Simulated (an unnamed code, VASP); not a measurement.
# AgCl: VASP beside the unnamed code

```
Ag Cl
1.0
     3.47916    0.00000    0.00000
     0.00000    3.47916    0.00000
     0.00000    0.00000    3.47916
Ag Cl
1 1
Cartesian
  0.0000 0.0000 0.0000
  1.7396 1.7396 1.7396
```

Alike in both runs: task single point; functional PBEsol; k mesh 5 × 5 × 5; no spin polarisation.

|  | VASP | unnamed code |
| --- | --- | --- |
| version | VASP 6.6.1 | unnamed code |
| potentials or method | VASP PAW PBE potentials, release 64 (Ag, Cl), cutoff 500 eV | plane waves, PAW |
| occupations | gaussian, width 0.01 eV | fixed |
| valence electrons in the cell | 18 | 26 |

```csv
,VASP,unnamed code,unnamed code less VASP
pressure (GPa),-5.9,-5.9,+0.08
```

VASP's potentials were made for PBE, not for PBEsol. VASP's potentials hold 18 valence electrons a cell and the unnamed code's 26, so a difference there can come from the potentials and not from the codes.
